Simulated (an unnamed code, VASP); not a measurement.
Mg2C: VASP beside the unnamed code

```xyz
3
Lattice="0.0000 2.2320 5.4511 1.8541 0.0000 5.4511 1.8541 2.2320 0.0000" Properties=species:S:1:pos:R:3 pbc="T T T"
Mg    1.8541    2.2320    1.3333
Mg    1.8541    2.2320    9.5690
C     1.8541    2.2320    5.4511
```

Alike in both runs: functional PBE; k mesh 16 × 16 × 16; occupations gaussian, width 0.1 eV; no spin polarisation.

The unnamed code relaxed the structure, and its values are those at the end. VASP's run is a single point on that final structure, the one shown.

|  | VASP | unnamed code |
| --- | --- | --- |
| version | VASP 6.6.1 | unnamed code |
| potentials or method | VASP PAW PBE potentials, release 64 (Mg, C) | scalar-relativistic, plane waves, PAW |
| plane-wave cutoff (eV) | 520 | 420 |
| valence electrons in the cell | 8 | 24 |

|  | VASP | unnamed code | unnamed code less VASP |
| --- | --- | --- | --- |
| gap on the k mesh at the Fermi level (eV) | none | none | - |
| pressure (GPa) | -0.2 | 0.0 | +0.20 |

A gap of «none» marks a metal or a gap that the smearing closes. With one functional, cell and mesh, what is left measures potentials, basis and numerics. VASP's potentials hold 8 valence electrons a cell and the unnamed code's 24, so a difference there can come from the potentials and not from the codes.

How long it took:

- unnamed code: 164 s of wall time on 1 thread of an Arm Neoverse V1, started by `dft run input.yaml --threads 1 --pin off --max-ram 2560MiB --backend cpu --events-out ev --progress --plain --runs-dir out`.

Each time is that of a single run on a host shared with other jobs, which can slow it. The unnamed code's time covers its whole relaxation, of 7 steps. The unnamed code was a development build. These times show the scale of the cost.
